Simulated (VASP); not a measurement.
Set up this calculation in VASP 6.6.1, as the native input.

```
Task                   : single point
Functional             : r2SCAN
Potentials or basis    : VASP PAW PBE potentials, release 64 (Al, Cu)
Cutoff                 : 520 eV
k mesh                 : 12 × 12 × 12
Occupations            : gaussian, width 0.15 eV
Spin                   : no spin polarisation
Dipole correction      : no
Further INCAR settings : ALGO = Normal; EDIFF = 1e-06; NBANDS = 18
```

The system is Al3Cu.

```xyz
4
Lattice="3.8891 0.0000 0.0000 0.0000 3.8891 0.0000 0.0000 0.0000 3.8891" Properties=species:S:1:pos:R:3 pbc="T T T"
Al    0.0000    1.9446    1.9446
Al    1.9446    0.0000    1.9446
Al    1.9446    1.9446    0.0000
Cu    0.0000    0.0000   -0.0333
```

This cell differs from its parent crystal: atom 4 (Cu) moved -0.033 Å along Cartesian [0 0 1].

These files were run (other wordings do the same):

POSCAR

```
Al3Cu
1.0
    3.8891206689      0.0000000000      0.0000000000
    0.0000000000      3.8891206689      0.0000000000
    0.0000000000      0.0000000000      3.8891206689
Al Cu
3 1
Direct
    0.0000000000      0.5000000000      0.5000000000
    0.5000000000      0.0000000000      0.5000000000
    0.5000000000      0.5000000000      0.0000000000
    0.0000000000      0.0000000000     -0.0085623468
```

INCAR.step1

```
PREC     = Accurate       # precision mode
ENCUT    = 520            # plane-wave cutoff, eV
ISMEAR   = 0              # smearing method
SIGMA    = 0.15           # smearing width, eV
LREAL    = False          # projectors in reciprocal space
LASPH    = True           # aspherical terms in the spheres
NELM     = 60             # most SCF steps
NBANDS   = 18             # bands
GGA      = PE             # functional
ALGO     = Normal         # electronic algorithm
EDIFF    = 1E-4           # SCF threshold, eV
LWAVE    = True           # write WAVECAR
LCHARG   = False          # write CHGCAR
```

INCAR.step2

```
PREC     = Accurate       # precision mode
ENCUT    = 520            # plane-wave cutoff, eV
EDIFF    = 1E-6           # SCF threshold, eV
ISMEAR   = 0              # smearing method
SIGMA    = 0.15           # smearing width, eV
LREAL    = False          # projectors in reciprocal space
LASPH    = True           # aspherical terms in the spheres
NELM     = 60             # most SCF steps
ALGO     = Normal         # electronic algorithm
ISIF     = 2              # what is computed and relaxed
LWAVE    = False          # write WAVECAR
LCHARG   = True           # write CHGCAR
METAGGA  = R2SCAN         # meta-GGA
LMIXTAU  = True         
LELF     = True           # ELF
LVHAR    = True         
NBANDS   = 18             # bands
ISTART   = 1
```

KPOINTS

```
Automatic mesh
0
Gamma
  12 12 12
```

Potentials or basis: VASP PAW PBE potentials, release 64 (Al, Cu).

The run is started by

```sh
$ cat potpaw_PBE.64/Al/POTCAR potpaw_PBE.64/Cu/POTCAR > POTCAR
$ cp INCAR.step1 INCAR
$ mpirun -np 1 vasp_std > vasp.out
$ cp INCAR.step2 INCAR
$ mpirun -np 1 vasp_std > vasp.out
```

It gave:

```json
{"Pressure": "-0.2 GPa", "Largest force": "0.072 eV/Å", "Band gap on the k mesh": "zero (bands 10 and 11 overlap by 4.19 eV)"}
```

Caveat: the cell differs from its parent crystal (atom 4 (Cu) moved -0.033 Å along Cartesian [0 0 1]); the PAW data sets were made with another functional, which shifts forces and pressure a little.

Wall time 8.6 min on 1 thread of Intel(R) Xeon(R) Platinum 8488C (Sapphire Rapids), on a shared host, peak memory 0.32 GiB.
